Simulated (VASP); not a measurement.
# WSe2 in VASP: single point with PBEsol+D4

Aim: the single point of WSe2 with PBEsol+D4.

All numbers are computed with VASP 6.6.1; they aren't measurements. Logs are shortened: lines on timing, memory, paths and dates and some standing lists are left out, and cuts for length are marked.

### Step 1. The cell of the first run

The cell holds a slab with vacuum, 3 atoms: a = 3.268 Å, b = 3.268 Å, c = 24.680 Å, α = 90.00°, β = 90.00°, γ = 120.00°.

### Step 2. Single point, PBEsol+D4

The input, INCAR:

```
PREC = Accurate ; ENCUT = 400
EDIFF = 1E-6 ; ISMEAR = 0
SIGMA = 0.04 ; LREAL = F
LASPH = T ; NELM = 120
ALGO = Normal ; ISIF = 2
LWAVE = F ; LCHARG = F
LDIPOL = T ; IDIPOL = 3
DIPOL = 0.5 0.5 0.380 ; GGA = PS
IVDW = 13 ; NBANDS = 20
GGA_COMPAT = F ; NELMDL = -8
```

The input, KPOINTS:

```
regular mesh
0
Gamma
  12 12 1
```

The input, POSCAR:

```
WSe2
1.0
    3.2678454679      0.0000000000      0.0000000000
   -1.6339227340      2.8300371909      0.0000000000
    0.0000000000      0.0000000000     24.6800000000
Se W
2 1
Direct
    0.6666666667      0.3333333333      0.3122526808
    0.6666666667      0.3333333333      0.4477255099
    0.3333333333      0.6666666667      0.3799688020
```

Potentials or basis: VASP PAW PBE potentials, release 64 (Se, W_sv).

Command:

```sh
cat potpaw_PBE.64/Se/POTCAR potpaw_PBE.64/W_sv/POTCAR > POTCAR
mpirun -np 1 vasp_std > vasp.out
```

OUTCAR:

```text
PREC = Accurate
   ENCUT = 400
   EDIFF = 1E-6
   ISMEAR = 0
   LREAL = F
   LASPH = T
   NELM = 120
   ISIF = 2
   GGA = PS
   IVDW = 13
   NELMDL = -8

 ion  position               nearest neighbor table
   1  0.667  0.333  0.312-   3 2.52   3 2.52   3 2.52
   2  0.667  0.333  0.448-   3 2.52   3 2.52   3 2.52
   3  0.333  0.667  0.380-   1 2.52   1 2.52   1 2.52   2 2.52   2 2.52   2 2.52

  LATTYP: Found a hexagonal cell.
 ALAT       =     3.2678454679
 C/A-ratio  =     7.5523767089

  Lattice vectors:

 A1 = (   3.2678454679,   0.0000000000,   0.0000000000)
 A2 = (  -1.6339227340,   2.8300371909,   0.0000000000)
 A3 = (   0.0000000000,   0.0000000000,  24.6800000000)

Analysis of symmetry for initial positions (statically):
=====================================================================
 Subroutine PRICEL returns:
 Original cell was already a primitive cell.

 Routine SETGRP: Setting up the symmetry group for a
 hexagonal supercell.

 Subroutine GETGRP returns: Found  6 space group operations
 (whereof  6 operations were pure point group operations)
 out of a pool of 24 trial point group operations.

The static configuration has the point symmetry C_3v.

Analysis of symmetry for dynamics (positions and initial velocities):
=====================================================================
 Subroutine PRICEL returns:
 Original cell was already a primitive cell.

 Routine SETGRP: Setting up the symmetry group for a
 hexagonal supercell.

 Subroutine GETGRP returns: Found  6 space group operations
 (whereof  6 operations were pure point group operations)
 out of a pool of 24 trial point group operations.

The dynamic configuration has the point symmetry C_3v.

 Subroutine INISYM returns: Found  6 space group operations
 (whereof  6 operations are pure point group operations),
 and found     1 'primitive' translations

----------------------------------------------------------------------------------------

                                     Primitive cell

  volume of cell :     228.2437

  direct lattice vectors                    reciprocal lattice vectors
     3.267845468  0.000000000  0.000000000     0.306012022  0.176676123  0.000000000
    -1.633922734  2.830037191  0.000000000     0.000000000  0.353352247  0.000000000
     0.000000000  0.000000000 24.680000000     0.000000000  0.000000000  0.040518639

  length of vectors
     3.267845468  3.267845468 24.680000000     0.353352247  0.353352247  0.040518639

  position of ions in fractional coordinates (direct lattice)
     0.666666667  0.333333333  0.312252681
     0.666666667  0.333333333  0.447725510
     0.333333333  0.666666667  0.379968802

  ion indices of the primitive-cell ions
   primitive index   ion index
                 1           1
                 2           2
                 3           3

----------------------------------------------------------------------------------------

 KPOINTS: regular mesh

Automatic generation of k-mesh.
 Grid dimensions read from file:
 generate k-points for:   12   12    1

 Generating k-lattice:

  Cartesian coordinates                     Fractional coordinates (reciprocal lattice)
     0.025501002  0.014723010  0.000000000     0.083333333 -0.000000000  0.000000000
     0.000000000  0.029446021  0.000000000     0.000000000  0.083333333  0.000000000
     0.000000000  0.000000000  0.040518639     0.000000000  0.000000000  1.000000000

  Length of vectors
     0.029446021  0.029446021  0.040518639

  Shift w.r.t. Gamma in fractional coordinates (k-lattice)
     0.000000000  0.000000000  0.000000000

 Subroutine IBZKPT returns following result:
 ===========================================

 Found     19 irreducible k-points:

 Following reciprocal coordinates:
            Coordinates               Weight
  0.000000  0.000000  0.000000      1.000000
  0.083333  0.000000  0.000000      6.000000
  0.166667  0.000000  0.000000      6.000000
  0.250000  0.000000  0.000000      6.000000
  0.333333  0.000000  0.000000      6.000000
  0.416667  0.000000  0.000000      6.000000
[... 11 lines left out ...]
  0.333333  0.250000  0.000000     12.000000
  0.333333  0.333333  0.000000      2.000000
   k-points           NKPTS =     19   k-points in BZ     NKDIM =     19   number of bands    NBANDS=     20
   number of dos      NEDOS =    301   number of ions     NIONS =      3
   total plane-waves  NPLWV =  93312
   dimension x,y,z NGX =    24 NGY =   24 NGZ =  162
   dimension x,y,z NGXF=    48 NGYF=   48 NGZF=  324
   ions per type =               2   1
   NGX,Y,Z   is equivalent  to a cutoff of  12.21, 12.21, 10.91 a.u.
   NGXF,Y,Z  is equivalent  to a cutoff of  24.42, 24.42, 21.82 a.u.
 SYSTEM =  unknown system
   PREC   = accura    normal or accurate (medium, high low for compatibility)
   ISTART =      0    job   : 0-new  1-cont  2-samecut
   ICHARG =      2    charge: 1-file 2-atom 10-const
   ISPIN  =      1    spin polarized calculation?
   LNONCOLLINEAR =      F non collinear calculations
   LSORBIT =      F    spin-orbit coupling
   LASPH  =      T    aspherical Exc in radial PAW
   ENCUT  =  400.0 eV  29.40 Ry    5.42 a.u.   5.33  5.33 40.25*2*pi/ulx,y,z
   NELM   =    120;   NELMIN=  2; NELMDL= -8     # of ELM steps
   EDIFF  = 0.1E-05   stopping-criterion for ELM
   LREAL  =      F    real-space projection
   EDIFFG = 0.1E-04   stopping-criterion for IOM
   NSW    =      0    number of steps for IOM
   IBRION =     -1    ionic relax: 0-MD 1-quasi-New 2-CG
   NFREE  =      0    steps in history (QN), initial steepest desc. (CG)
   ISIF   =      2    stress and relaxation
   ISYM   =      2    0-nonsym 1-usesym 2-fastsym
   POTIM  = 0.5000    time-step for ionic-motion
   TEBEG  =    0.0;   TEEND  =   0.0 temperature during run
   PSTRESS=    0.0 pullay stress
   NELECT =      26.0000    total number of electrons
   NUPDOWN=      -1.0000    fix difference up-down
   EMIN   =  10.00;   EMAX   =-10.00  energy-range for DOS
   EFERMI =   0.00;   METHOD = LEGACY
   ISMEAR =     0;   SIGMA  =   0.04  broadening in eV -4-tet -1-fermi 0-gaus
   EFERMI_NEDOS =   21; number of points for ismear=-14 and -15
   IALGO  =     38    algorithm
   IMIX   =      4    mixing-type and parameters
     AMIX     =   0.40;   BMIX     =  1.00
     AMIX_MAG =   1.60;   BMIX_MAG =  1.00
  volume/ion in A,a.u.               =      76.08       513.42
  Fermi-wavevector in a.u.,A,eV,Ry     =   0.793596  1.499680  8.568884  0.629795
  Thomas-Fermi vector in A             =   1.899563
   LORBIT       =      0    0 simple, 1 ext, 2 COOP (PROOUT), +10 PAW based schemes
   GGA     = PS    functional components
   LHFCALC =     F    Hartree Fock is set to
   AEXX    =    0.0000 exact exchange contribution
   IVDW    =    13    specifies the selected vdW correction
   LEPSILON=     F    determine dielectric tensor
   LRPA    =     F    only Hartree local field effects (RPA)
 non-spin polarized calculation
 Gauss-broadening in eV      SIGMA  =   0.04
  energy-cutoff  :      400.00
  volume of cell :      228.24
 maximum number of plane-waves:      4197
 NGX is ok and might be reduce to    24
   NGX = 11   NGY = 11   NGZ = 81

 dipolmoment           0.000000      0.000000      0.000004 electrons x Angstroem

 number of electron      25.9999997 magnetization

 dipolmoment           0.000000      0.000000     -0.000047 electrons x Angstroem

 Free energy of the ion-electron system (eV)
  ---------------------------------------------------
  ext. energy  EPLUGINS =         0.00000000
  ---------------------------------------------------
  free energy    TOTEN  =       -23.23359898 eV

  energy without entropy =      -23.23359898  energy(sigma->0) =      -23.23359898

 E-fermi :  -2.0225     XC(G=0):  -3.2900

 val. band max:       -2.2201813547   @ k =   0.3333   0.3333   0.0000
 cond. band min:      -0.5287395501   @ k =   0.1667   0.1667   0.0000
 fundamental gap:      1.6914418046
 Fermi energy:        -2.0224510143

 k-point     1 :       0.0000    0.0000    0.0000
  band No.  band energies     occupation
      1     -76.1595      2.00000
      2     -40.4271      2.00000
      3     -40.2744      2.00000
      4     -40.2744      2.00000
      5     -17.1341      2.00000
      6     -15.8273      2.00000
[... 12 lines left out ...]
     19       2.6252      0.00000
     20       2.9675      0.00000

 k-point     2 :       0.0833    0.0000    0.0000
  band No.  band energies     occupation
      1     -76.1587      2.00000
      2     -40.4238      2.00000
      3     -40.2916      2.00000
      4     -40.2784      2.00000
      5     -17.0253      2.00000
      6     -15.7729      2.00000
[... 12 lines left out ...]
     19       2.7656      0.00000
     20       3.1767      0.00000

 k-point     3 :       0.1667    0.0000    0.0000
  band No.  band energies     occupation
      1     -76.1566      2.00000
      2     -40.4147      2.00000
      3     -40.3384      2.00000
      4     -40.2894      2.00000
      5     -16.7132      2.00000
      6     -15.6172      2.00000
[... 12 lines left out ...]
     19       3.1624      0.00000
     20       3.6095      0.00000

 k-point     4 :       0.2500    0.0000    0.0000
  band No.  band energies     occupation
      1     -76.1537      2.00000
      2     -40.4024      2.00000
      3     -40.4017      2.00000
      4     -40.3043      2.00000
      5     -16.2426      2.00000
      6     -15.3849      2.00000
[... 314 lines left out ...]
 k-point    18 :       0.3333    0.2500    0.0000
  band No.  band energies     occupation
      1     -76.1469      2.00000
      2     -40.4828      2.00000
      3     -40.4068      2.00000
      4     -40.3731      2.00000
      5     -14.8159      2.00000
      6     -14.6874      2.00000
[... 12 lines left out ...]
     19       4.9512      0.00000
     20       6.2561      0.00000

 k-point    19 :       0.3333    0.3333    0.0000
  band No.  band energies     occupation
      1     -76.1465      2.00000
      2     -40.4632      2.00000
      3     -40.4370      2.00000
      4     -40.3714      2.00000
      5     -14.7214      2.00000
      6     -14.6370      2.00000
[... 12 lines left out ...]
     19       4.3186      0.00000
     20       6.4982      0.00000

------------------------ aborting loop because EDIFF is reached ----------------------------------------

 vacuum level on the upper side and lower side of the slab       (xc-potential included)        -0.011        -0.010

  DFT-D4 for vdW energy calculation

  Edisp (eV):   -0.57737

  FORCE on cell =-STRESS in cart. coord.  units (eV):
  Direction    XX          YY          ZZ          XY          YZ          ZX
  --------------------------------------------------------------------------------------
  -------------------------------------------------------------------------------------
  Total      -0.37193    -0.37193     0.14331     0.00000    -0.00000     0.00000
  in kB      -2.61080    -2.61080     1.00597     0.00000    -0.00000     0.00000
  external pressure =       -1.41 kB  Pullay stress =        0.00 kB

 VOLUME and BASIS-vectors are now :
 -----------------------------------------------------------------------------
  energy-cutoff  :      400.00
  volume of cell :      228.24
      direct lattice vectors                 reciprocal lattice vectors
     3.267845468  0.000000000  0.000000000     0.306012022  0.176676123  0.000000000
    -1.633922734  2.830037191  0.000000000     0.000000000  0.353352247  0.000000000
     0.000000000  0.000000000 24.680000000     0.000000000  0.000000000  0.040518639

 POSITION                                       TOTAL-FORCE (eV/Angst)
 -----------------------------------------------------------------------------------
      1.63392      0.94335      7.70640         0.000000     -0.000000     -0.056575
      1.63392      0.94335     11.04987        -0.000000      0.000000      0.041660
     -0.00000      1.88669      9.37763         0.000000     -0.000000      0.014915
 -----------------------------------------------------------------------------------
    total drift:                                0.000000     -0.000000      0.000272

  FREE ENERGIE OF THE ION-ELECTRON SYSTEM (eV)
  ---------------------------------------------------
  free  energy   TOTEN  =       -23.8109732817 eV

  energy  without entropy=      -23.8109732817  energy(sigma->0) =      -23.81097328

 vacuum level on the upper side and lower side of the slab         2.893         2.896
```

It took 75 s on 1 thread of Intel Xeon 8481C, shared host; peak memory 0.31 GiB.

Results:

```yaml
Free_energy: -23.8110 eV
Largest_force: 0.057 eV/Å
Band_gap_on_the_k_mesh: 1.69 eV
Dispersion_energy_per_atom: -0.192 eV
```

Forces on the atoms (eV/Å):
```
Se   0.000  0.000 -0.057
Se   0.000  0.000  0.042
W    0.000  0.000  0.015
```

Caveat: the PAW data sets were made with another functional, which shifts forces and pressure a little; spin-orbit coupling is left out, which moves the levels of the heavy elements.
